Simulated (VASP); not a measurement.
# SiO2 (P4_12_12) in VASP: further runs, part 2 of 2

VASP 6.6.1. Earlier steps stand in the parts before.

## (3) Single point, PBE (12.67 Å³/atom)

This run uses another cell than the first one, of 12.67 Å³/atom.

File INCAR:

```
SYSTEM = SiO2
ALGO = Normal
EDIFF = 1E-6
ENCUT = 520
GGA = PE
ISIF = 2
ISMEAR = -1
LASPH = .TRUE.
LCHARG = .FALSE.
LREAL = Auto
LWAVE = .FALSE.
NBANDS = 120
NELM = 100
PREC = Accurate
SIGMA = 0.02
```

File KPOINTS:

```
k-points
0
G
  3 3 3
  0 0 0
```

File POSCAR:

```
SiO2
1.0
    7.3374670811      0.0000000000      0.0000000000
    0.0000000000      7.3374670811      0.0000000000
    0.0000000000      0.0000000000      8.4738700749
Si O
12 24
Direct
    0.4363952092      0.4363952092      0.0000000000
    0.0636047908      0.9363952092      0.2500000000
    0.5636047908      0.5636047908      0.5000000000
    0.9363952092      0.0636047908      0.7500000000
    0.3707502481      0.1600021997      0.2411146818
    0.3399978003      0.8707502481      0.4911146818
    0.6292497519      0.8399978003      0.7411146818
    0.6600021997      0.1292497519      0.9911146818
    0.8707502481      0.3399978003      0.5088853182
    0.8399978003      0.6292497519      0.2588853182
    0.1292497519      0.6600021997      0.0088853182
    0.1600021997      0.3707502481      0.7588853182
    0.3669886056      0.3689695612      0.1765305802
    0.1310304388      0.8669886056      0.4265305802
    0.6330113944      0.6310304388      0.6765305802
    0.8689695612      0.1330113944      0.9265305802
    0.8669886056      0.1310304388      0.5734694198
    0.6310304388      0.6330113944      0.3234694198
    0.1330113944      0.8689695612      0.0734694198
    0.3689695612      0.3669886056      0.8234694198
    0.1431935969      0.1412465455      0.2334349604
    0.3587534545      0.6431935969      0.4834349604
    0.8568064031      0.8587534545      0.7334349604
    0.6412465455      0.3568064031     -0.0165650396
    0.6431935969      0.3587534545      0.5165650396
    0.8587534545      0.8568064031      0.2665650396
    0.3568064031      0.6412465455      1.0165650396
    0.1412465455      0.1431935969      0.7665650396
    0.4171174919      0.0561372204      0.4051691769
    0.4438627796      0.9171174919      0.6551691769
    0.5828825081      0.9438627796      0.9051691769
    0.5561372204      0.0828825081      0.1551691769
    0.9171174919      0.4438627796      0.3448308231
    0.9438627796      0.5828825081      0.0948308231
    0.0828825081      0.5561372204      0.8448308231
    0.0561372204      0.4171174919      0.5948308231
```

Potentials or basis: VASP PAW PBE potentials, release 64 (Si, O).

Launch:

```bash
$ cat potpaw_PBE.64/Si/POTCAR potpaw_PBE.64/O/POTCAR > POTCAR
$ mpirun -np 1 vasp_std > vasp.out
```

OUTCAR:

```text
SYSTEM = SiO2
   EDIFF = 1E-6
   ENCUT = 520
   GGA = PE
   ISIF = 2
   ISMEAR = -1
   LASPH = .TRUE.
   LREAL = Auto
   NELM = 100
   PREC = Accurate

 ion  position               nearest neighbor table
   1  0.436  0.436  0.000-  24 1.62  27 1.62  13 1.66  20 1.66   8 2.79  11 2.79   5 2.92  12 2.92

   2  0.064  0.936  0.250-  21 1.62  26 1.62  14 1.66  19 1.66   5 2.79  10 2.79   6 2.92  11 2.92

   3  0.564  0.564  0.500-  22 1.62  25 1.62  15 1.66  18 1.66   6 2.79   9 2.79   7 2.92  10 2.92
[... 41 lines left out ...]
  35  0.083  0.556  0.845-  11 1.62  12 1.64
  36  0.056  0.417  0.595-  12 1.62   9 1.64

  LATTYP: Found a simple tetragonal cell.
 ALAT       =     7.3374670811
 C/A-ratio  =     1.1548767417

  Lattice vectors:

 A1 = (   7.3374670811,   0.0000000000,   0.0000000000)
 A2 = (   0.0000000000,   7.3374670811,   0.0000000000)
 A3 = (   0.0000000000,   0.0000000000,   8.4738700749)

Analysis of symmetry for initial positions (statically):
=====================================================================
 Subroutine PRICEL returns:
 Original cell was already a primitive cell.

 Routine SETGRP: Setting up the symmetry group for a
 simple tetragonal supercell.

 Subroutine GETGRP returns: Found  8 space group operations
 (whereof  2 operations were pure point group operations)
 out of a pool of 16 trial point group operations.

The static configuration has the point symmetry C_2 .
 The point group associated with its full space group is D_4 .

Analysis of symmetry for dynamics (positions and initial velocities):
=====================================================================
 Subroutine PRICEL returns:
 Original cell was already a primitive cell.

 Routine SETGRP: Setting up the symmetry group for a
 simple tetragonal supercell.

 Subroutine GETGRP returns: Found  8 space group operations
 (whereof  2 operations were pure point group operations)
 out of a pool of 16 trial point group operations.

The dynamic configuration has the point symmetry C_2 .
 The point group associated with its full space group is D_4 .

 Subroutine INISYM returns: Found  8 space group operations
 (whereof  2 operations are pure point group operations),
 and found     1 'primitive' translations

----------------------------------------------------------------------------------------

                                     Primitive cell

  volume of cell :     456.2198

  direct lattice vectors                    reciprocal lattice vectors
     7.337467081  0.000000000  0.000000000     0.136286812  0.000000000  0.000000000
     0.000000000  7.337467081  0.000000000     0.000000000  0.136286812  0.000000000
     0.000000000  0.000000000  8.473870075     0.000000000  0.000000000  0.118009834

  length of vectors
     7.337467081  7.337467081  8.473870075     0.136286812  0.136286812  0.118009834

  position of ions in fractional coordinates (direct lattice)
     0.436395209  0.436395209  0.000000000
     0.063604791  0.936395209  0.250000000
     0.563604791  0.563604791  0.500000000
     0.936395209  0.063604791  0.750000000
     0.370750248  0.160002200  0.241114682
     0.339997800  0.870750248  0.491114682
[... 28 lines left out ...]
     0.082882508  0.556137220  0.844830823
[... 69 lines left out ...]
  0.000000  0.000000  0.000000      1.000000
  0.333333  0.000000  0.000000      4.000000
  0.333333  0.333333  0.000000      4.000000
  0.000000  0.000000  0.333333      2.000000
  0.333333  0.000000  0.333333      8.000000
  0.333333  0.333333  0.333333      8.000000
   k-points           NKPTS =      6   k-points in BZ     NKDIM =      6   number of bands    NBANDS=    120
   number of dos      NEDOS =    301   number of ions     NIONS =     36
   total plane-waves  NPLWV = 200704
   dimension x,y,z NGX =    56 NGY =   56 NGZ =   64
   dimension x,y,z NGXF=   112 NGYF=  112 NGZF=  128
   ions per type =              12  24
   NGX,Y,Z   is equivalent  to a cutoff of  12.69, 12.69, 12.56 a.u.
   NGXF,Y,Z  is equivalent  to a cutoff of  25.38, 25.38, 25.11 a.u.
 SYSTEM =  SiO2
   PREC   = accura    normal or accurate (medium, high low for compatibility)
   ISTART =      0    job   : 0-new  1-cont  2-samecut
   ICHARG =      2    charge: 1-file 2-atom 10-const
   ISPIN  =      1    spin polarized calculation?
   LNONCOLLINEAR =      F non collinear calculations
   LSORBIT =      F    spin-orbit coupling
   LASPH  =      T    aspherical Exc in radial PAW
   ENCUT  =  520.0 eV  38.22 Ry    6.18 a.u.  13.64 13.64 15.76*2*pi/ulx,y,z
   NELM   =    100;   NELMIN=  2; NELMDL= -5     # of ELM steps
   EDIFF  = 0.1E-05   stopping-criterion for ELM
   LREAL  =      T    real-space projection
   EDIFFG = 0.1E-04   stopping-criterion for IOM
   NSW    =      0    number of steps for IOM
   IBRION =     -1    ionic relax: 0-MD 1-quasi-New 2-CG
   NFREE  =      0    steps in history (QN), initial steepest desc. (CG)
   ISIF   =      2    stress and relaxation
   ISYM   =      2    0-nonsym 1-usesym 2-fastsym
   POTIM  = 0.5000    time-step for ionic-motion
   TEBEG  =    0.0;   TEEND  =   0.0 temperature during run
   PSTRESS=    0.0 pullay stress
   NELECT =     192.0000    total number of electrons
   NUPDOWN=      -1.0000    fix difference up-down
   EMIN   =  10.00;   EMAX   =-10.00  energy-range for DOS
   EFERMI =   0.00;   METHOD = LEGACY
   ISMEAR =    -1;   SIGMA  =   0.02  broadening in eV -4-tet -1-fermi 0-gaus
   EFERMI_NEDOS =   21; number of points for ismear=-14 and -15
   IALGO  =     38    algorithm
   IMIX   =      4    mixing-type and parameters
     AMIX     =   0.40;   BMIX     =  1.00
     AMIX_MAG =   1.60;   BMIX_MAG =  1.00
  volume/ion in A,a.u.               =      12.67        85.52
  Fermi-wavevector in a.u.,A,eV,Ry     =   1.226829  2.318370 20.478240  1.505108
  Thomas-Fermi vector in A             =   2.361815
   LORBIT       =      0    0 simple, 1 ext, 2 COOP (PROOUT), +10 PAW based schemes
   GGA     = PE    functional components
   LHFCALC =     F    Hartree Fock is set to
   AEXX    =    0.0000 exact exchange contribution
   IVDW    =     0    specifies the selected vdW correction
   LEPSILON=     F    determine dielectric tensor
   LRPA    =     F    only Hartree local field effects (RPA)
 non-spin polarized calculation
  energy-cutoff  :      520.00
  volume of cell :      456.22
 maximum number of plane-waves:     12319
 NGX is ok and might be reduce to    54

 number of electron     191.9999990 magnetization

 Free energy of the ion-electron system (eV)
  ---------------------------------------------------
  ext. energy  EPLUGINS =         0.00000000
  ---------------------------------------------------
  free energy    TOTEN  =      -268.57799930 eV

  energy without entropy =     -268.57799930  energy(sigma->0) =     -268.57799930

 E-fermi :   1.8130     XC(G=0):  -9.1686

 val. band max:        1.3299248694   @ k =   0.3333   0.3333   0.0000
 cond. band min:       5.5166030919   @ k =   0.0000   0.0000   0.0000
 fundamental gap:      4.1866782225
 Fermi energy:         1.8129922075

 k-point     1 :       0.0000    0.0000    0.0000
  band No.  band energies     occupation
      1     -18.4973      2.00000
      2     -17.9817      2.00000
      3     -17.9817      2.00000
      4     -17.8580      2.00000
      5     -17.4822      2.00000
      6     -17.3462      2.00000
[... 655 lines left out ...]
    107       8.8288      0.00000
    108       9.0320      0.00000
 [bands above 108 left out]

------------------------ aborting loop because EDIFF is reached ----------------------------------------

  FORCE on cell =-STRESS in cart. coord.  units (eV):
  Direction    XX          YY          ZZ          XY          YZ          ZX
  --------------------------------------------------------------------------------------
  -------------------------------------------------------------------------------------
  Total       24.8552012     24.8552012     22.0781665      0.0000000      0.0000000      0.0000000
  in kB       87.2878371     87.2878371     77.5352968      0.0000000      0.0000000      0.0000000
  external PRESSURE =      84.0369903 kB  Pullay stress =       0.0000000 kB

 VOLUME and BASIS-vectors are now :
 -----------------------------------------------------------------------------
  energy-cutoff  :      520.00
  volume of cell :      456.22
      direct lattice vectors                 reciprocal lattice vectors
     7.337467081  0.000000000  0.000000000     0.136286812  0.000000000  0.000000000
     0.000000000  7.337467081  0.000000000     0.000000000  0.136286812  0.000000000
     0.000000000  0.000000000  8.473870075     0.000000000  0.000000000  0.118009834

 POSITION                                       TOTAL-FORCE (eV/Angst)
 -----------------------------------------------------------------------------------
      3.20204      3.20204      0.00000         0.021499      0.021499      0.000000
      0.46670      6.87077      2.11847        -0.021499      0.021499      0.000000
      4.13543      4.13543      4.23694        -0.021499     -0.021499      0.000000
      6.87077      0.46670      6.35540         0.021499     -0.021499      0.000000
      2.72037      1.17401      2.04317         0.001876     -0.001555      0.017656
      2.49472      6.38910      4.16164         0.001555      0.001876      0.017656
[... 28 lines left out ...]
      0.60815      4.08064      7.15899         0.001584     -0.004429     -0.012112
      0.41191      3.06059      5.04052        -0.004429     -0.001584     -0.012112
 -----------------------------------------------------------------------------------
    total drift:                               -0.000003      0.000003      0.000000

  FREE ENERGIE OF THE ION-ELECTRON SYSTEM (eV)
  ---------------------------------------------------
  free  energy   TOTEN  =      -268.5779992976 eV

  energy  without entropy=     -268.5779992976  energy(sigma->0) =     -268.57799930
```

It took 3.7 min on 1 thread of AMD EPYC 9R45 (Zen 5), shared host; peak memory 0.52 GiB.

What came out:

```yaml
Free_energy: -268.5780 eV
Pressure: 8.4 GPa
Largest_force: 0.034 eV/Å
Band_gap_on_the_k_mesh: 4.19 eV (least direct gap 4.22 eV)
```

Forces in eV/Å, atoms in the order of the input:
```
Si   0.021  0.021  0.000
Si  -0.021  0.021  0.000
Si  -0.021 -0.021  0.000
Si   0.021 -0.021  0.000
Si   0.002 -0.002  0.018
Si   0.002  0.002  0.018
Si  -0.002  0.002  0.018
Si  -0.002 -0.002  0.018
Si   0.002  0.002 -0.018
Si   0.002 -0.002 -0.018
Si  -0.002 -0.002 -0.018
Si  -0.002  0.002 -0.018
O   -0.001  0.034  0.001
O   -0.034 -0.001  0.001
O    0.001 -0.034  0.001
O    0.034  0.001  0.001
O   -0.001 -0.034 -0.001
O   -0.034  0.001 -0.001
O    0.001  0.034 -0.001
O    0.034 -0.001 -0.001
O   -0.006  0.034 -0.001
O   -0.034 -0.006 -0.001
O    0.006 -0.034 -0.001
O    0.034  0.006 -0.001
O   -0.006 -0.034  0.001
O   -0.034  0.006  0.001
O    0.006  0.034  0.001
O    0.034 -0.006  0.001
O   -0.002 -0.004  0.012
O    0.004 -0.002  0.012
O    0.002  0.004  0.012
O   -0.004  0.002  0.012
O   -0.002  0.004 -0.012
O    0.004  0.002 -0.012
O    0.002 -0.004 -0.012
O   -0.004 -0.002 -0.012
```

Caveat: the cell stands under pressure. A k mesh can miss the band edges.
